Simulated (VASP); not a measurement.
# CO (P2_13) in VASP: a series of runs

CO is run at these levels: PBE; tasks: single point, relaxation of cell and atoms.

Program: VASP 6.6.1. These are calculated values, not measurements. Logs are shortened: lines on timing, memory, paths and dates and some standing lists are left out, and cuts for length are marked.

## (1) The cell of the first run

It takes space group P2_13 (No. 198, cubic). The conventional cell has a = 6.098 Å, b = 6.098 Å, c = 6.098 Å, α = 90.00°, β = 90.00°, γ = 90.00°. Within 1.5 Å of C (site symmetry 3) lie 1 O at 1.14 Å. Within 1.5 Å of O (site symmetry 3) lie 1 C at 1.14 Å.

## (2) Single point, PBE

Contents of INCAR:

```
SYSTEM = CO
ALGO     = Normal         ! electronic algorithm
EDIFF    = 1E-6           ! SCF threshold, eV
ENCUT    = 1340           ! plane-wave cutoff, eV
GGA      = PE             ! functional
GGA_COMPAT= .FALSE.      
ISIF     = 2              ! what is computed and relaxed
ISMEAR   = 0              ! smearing method
LASPH    = .TRUE.         ! aspherical terms in the spheres
LCHARG   = .FALSE.        ! write CHGCAR
LREAL    = .FALSE.        ! projectors in reciprocal space
LWAVE    = .FALSE.        ! write WAVECAR
NBANDS   = 30             ! bands
NELM     = 120            ! most SCF steps
PREC     = Accurate       ! precision mode
SIGMA    = 0.02           ! smearing width, eV
```

Contents of KPOINTS:

```
k-points
0
G
  4 4 4
  0 0 0
```

Contents of POSCAR:

```
CO
1.0
    6.0978309349      0.0000000000      0.0000000000
    0.0000000000      6.0978309349      0.0000000000
    0.0000000000      0.0000000000      6.0978309349
C O
4 4
Direct
    0.9661477803      0.9661477803      0.9661477803
    0.5338522197      0.0338522197      0.4661477803
    0.4661477803      0.5338522197      0.0338522197
    0.0338522197      0.4661477803      0.5338522197
    0.0736114394      0.0736114394      0.0736114394
    0.4263885606      0.9263885606      0.5736114394
    0.5736114394      0.4263885606      0.9263885606
    0.9263885606      0.5736114394      0.4263885606
```

Potentials or basis: VASP PAW PBE potentials, release 64 (C_h, O_h).

The run is started by

```sh
> cat potpaw_PBE.64/C_h/POTCAR potpaw_PBE.64/O_h/POTCAR > POTCAR
> mpirun -np 1 vasp_std > vasp.out
```

OUTCAR:

```text
SYSTEM = CO
   EDIFF = 1E-6
   ENCUT = 1340
   GGA = PE
   ISIF = 2
   ISMEAR = 0
   LASPH = .TRUE.
   LREAL = .FALSE.
   NELM = 120
   PREC = Accurate

 ion  position               nearest neighbor table
   1  0.966  0.966  0.966-   5 1.14
   2  0.534  0.034  0.466-   6 1.14
   3  0.466  0.534  0.034-   7 1.14
   4  0.034  0.466  0.534-   8 1.14
   5  0.074  0.074  0.074-   1 1.14
   6  0.426  0.926  0.574-   2 1.14
   7  0.574  0.426  0.926-   3 1.14
   8  0.926  0.574  0.426-   4 1.14

  LATTYP: Found a simple cubic cell.
 ALAT       =     6.0978309349

  Lattice vectors:

 A1 = (   6.0978309349,   0.0000000000,   0.0000000000)
 A2 = (   0.0000000000,   6.0978309349,   0.0000000000)
 A3 = (   0.0000000000,   0.0000000000,   6.0978309349)

Analysis of symmetry for initial positions (statically):
=====================================================================
 Subroutine PRICEL returns:
 Original cell was already a primitive cell.

 Routine SETGRP: Setting up the symmetry group for a
 simple cubic supercell.

 Subroutine GETGRP returns: Found 12 space group operations
 (whereof  3 operations were pure point group operations)
 out of a pool of 48 trial point group operations.

The static configuration has the point symmetry C_3 .
 The point group associated with its full space group is T   .

Analysis of symmetry for dynamics (positions and initial velocities):
=====================================================================
 Subroutine PRICEL returns:
 Original cell was already a primitive cell.

 Routine SETGRP: Setting up the symmetry group for a
 simple cubic supercell.

 Subroutine GETGRP returns: Found 12 space group operations
 (whereof  3 operations were pure point group operations)
 out of a pool of 48 trial point group operations.

The dynamic configuration has the point symmetry C_3 .
 The point group associated with its full space group is T   .

 Subroutine INISYM returns: Found 12 space group operations
 (whereof  3 operations are pure point group operations),
 and found     1 'primitive' translations

----------------------------------------------------------------------------------------

                                     Primitive cell

  volume of cell :     226.7390

  direct lattice vectors                    reciprocal lattice vectors
     6.097830935  0.000000000  0.000000000     0.163992739  0.000000000  0.000000000
[... 90 lines left out ...]
   ISIF   =      2    stress and relaxation
   ISYM   =      2    0-nonsym 1-usesym 2-fastsym
   POTIM  = 0.5000    time-step for ionic-motion
   TEBEG  =    0.0;   TEEND  =   0.0 temperature during run
   PSTRESS=    0.0 pullay stress
   NELECT =      40.0000    total number of electrons
   NUPDOWN=      -1.0000    fix difference up-down
   EMIN   =  10.00;   EMAX   =-10.00  energy-range for DOS
   EFERMI =   0.00;   METHOD = LEGACY
   ISMEAR =     0;   SIGMA  =   0.02  broadening in eV -4-tet -1-fermi 0-gaus
   EFERMI_NEDOS =   21; number of points for ismear=-14 and -15
   IALGO  =     38    algorithm
   IMIX   =      4    mixing-type and parameters
     AMIX     =   0.40;   BMIX     =  1.00
     AMIX_MAG =   1.60;   BMIX_MAG =  1.00
  volume/ion in A,a.u.               =      28.34       191.26
  Fermi-wavevector in a.u.,A,eV,Ry     =   0.918162  1.735075 11.470010  0.843022
  Thomas-Fermi vector in A             =   2.043213
   LORBIT       =      0    0 simple, 1 ext, 2 COOP (PROOUT), +10 PAW based schemes
   GGA     = PE    functional components
   LHFCALC =     F    Hartree Fock is set to
   AEXX    =    0.0000 exact exchange contribution
   IVDW    =     0    specifies the selected vdW correction
   LEPSILON=     F    determine dielectric tensor
   LRPA    =     F    only Hartree local field effects (RPA)
 non-spin polarized calculation
 Gauss-broadening in eV      SIGMA  =   0.02
  energy-cutoff  :     1340.00
  volume of cell :      226.74
 maximum number of plane-waves:     25341
 NGX is ok and might be reduce to    80

 number of electron      40.0000000 magnetization

 Free energy of the ion-electron system (eV)
  ---------------------------------------------------
  ext. energy  EPLUGINS =         0.00000000
  ---------------------------------------------------
  free energy    TOTEN  =       -59.94090505 eV

  energy without entropy =      -59.94090505  energy(sigma->0) =      -59.94090505

 E-fermi :  -5.6701     XC(G=0):  -5.7093

 val. band max:       -5.8324797376   @ k =   0.2500   0.0000   0.0000
 cond. band min:       0.4814121058   @ k =   0.2500   0.2500   0.0000
 fundamental gap:      6.3138918434
 Fermi energy:        -5.6701400990

 k-point     1 :       0.0000    0.0000    0.0000
  band No.  band energies     occupation
      1     -26.2043      2.00000
      2     -26.1808      2.00000
      3     -26.1808      2.00000
      4     -26.1808      2.00000
      5     -11.1159      2.00000
      6     -11.1159      2.00000
[... 352 lines left out ...]
     29       4.8262      0.00000
     30       4.8262      0.00000

------------------------ aborting loop because EDIFF is reached ----------------------------------------

  FORCE on cell =-STRESS in cart. coord.  units (eV):
  Direction    XX          YY          ZZ          XY          YZ          ZX
  --------------------------------------------------------------------------------------
  -------------------------------------------------------------------------------------
  Total       -0.0800533     -0.0800533     -0.0800533     -0.0000000      0.0000000      0.0000000
  in kB       -0.5656706     -0.5656706     -0.5656706     -0.0000000      0.0000000      0.0000000
  external PRESSURE =      -0.5656706 kB  Pullay stress =       0.0000000 kB

 VOLUME and BASIS-vectors are now :
 -----------------------------------------------------------------------------
  energy-cutoff  :     1340.00
  volume of cell :      226.74
      direct lattice vectors                 reciprocal lattice vectors
     6.097830935  0.000000000  0.000000000     0.163992739  0.000000000  0.000000000
     0.000000000  6.097830935  0.000000000     0.000000000  0.163992739  0.000000000
     0.000000000  0.000000000  6.097830935     0.000000000  0.000000000  0.163992739

 POSITION                                       TOTAL-FORCE (eV/Angst)
 -----------------------------------------------------------------------------------
      5.89141      5.89141      5.89141        -0.011513     -0.011513     -0.011513
      3.25534      0.20643      2.84249         0.011513      0.011513     -0.011513
      2.84249      3.25534      0.20643        -0.011513      0.011513      0.011513
      0.20643      2.84249      3.25534         0.011513     -0.011513      0.011513
      0.44887      0.44887      0.44887         0.012270      0.012270      0.012270
      2.60005      5.64896      3.49779        -0.012270     -0.012270      0.012270
      3.49779      2.60005      5.64896         0.012270     -0.012270     -0.012270
      5.64896      3.49779      2.60005        -0.012270      0.012270     -0.012270
 -----------------------------------------------------------------------------------
    total drift:                                0.000000      0.000000      0.000000

  FREE ENERGIE OF THE ION-ELECTRON SYSTEM (eV)
  ---------------------------------------------------
  free  energy   TOTEN  =       -59.9409050479 eV

  energy  without entropy=      -59.9409050479  energy(sigma->0) =      -59.94090505
```

OSZICAR:

```text
N       E                     dE             d eps       ncg     rms          rms(c)
DAV:   1     0.430330229708E+03    0.43033E+03   -0.26641E+04   660   0.226E+03
DAV:   2     0.290933090168E+02   -0.40124E+03   -0.38894E+03  1010   0.323E+02
DAV:   3    -0.599277731227E+02   -0.89021E+02   -0.87498E+02   812   0.155E+02
DAV:   4    -0.632318459292E+02   -0.33041E+01   -0.32723E+01   822   0.338E+01
DAV:   5    -0.632936183176E+02   -0.61772E-01   -0.61738E-01   820   0.448E+00    0.130E+01
DAV:   6    -0.605588142462E+02    0.27348E+01   -0.64172E+00   762   0.162E+01    0.650E+00
DAV:   7    -0.600703686665E+02    0.48845E+00   -0.62478E-01   738   0.611E+00    0.338E+00
DAV:   8    -0.599458843385E+02    0.12448E+00   -0.58394E-01   832   0.398E+00    0.721E-01
DAV:   9    -0.599429063467E+02    0.29780E-02   -0.65904E-02   796   0.167E+00    0.429E-01
DAV:  10    -0.599406997786E+02    0.22066E-02   -0.50598E-03   678   0.615E-01    0.794E-02
DAV:  11    -0.599408990662E+02   -0.19929E-03   -0.11995E-03   790   0.219E-01    0.450E-02
DAV:  12    -0.599409074673E+02   -0.84011E-05   -0.12396E-04   764   0.673E-02    0.145E-02
DAV:  13    -0.599409050349E+02    0.24324E-05   -0.76265E-06   850   0.173E-02    0.732E-03
DAV:  14    -0.599409050479E+02   -0.12994E-07   -0.29146E-06   516   0.127E-02
   1 F= -.59940905E+02 E0= -.59940905E+02  d E =-.310988E-31
```

It took 4.2 min on 1 thread of AMD EPYC 9R14 (Zen 4), shared host; peak memory 0.98 GiB.

What came out:

```
Free energy            : -59.9409 eV
Pressure               : -0.1 GPa
Largest force          : 0.021 eV/Å
Band gap on the k mesh : 6.31 eV (least direct gap 6.32 eV)
```

Forces on the atoms (eV/Å):
```
C   -0.012 -0.012 -0.012
C    0.012  0.012 -0.012
C   -0.012  0.012  0.012
C    0.012 -0.012  0.012
O    0.012  0.012  0.012
O   -0.012 -0.012  0.012
O    0.012 -0.012 -0.012
O   -0.012  0.012 -0.012
```

Caveat: this functional lacks dispersion, which holds the molecules together, so the pressure and a relaxed volume are unreliable. A hybrid or GW would open this gap; PBE tends to underestimate it.

(Part 1 of 2 ends here.)
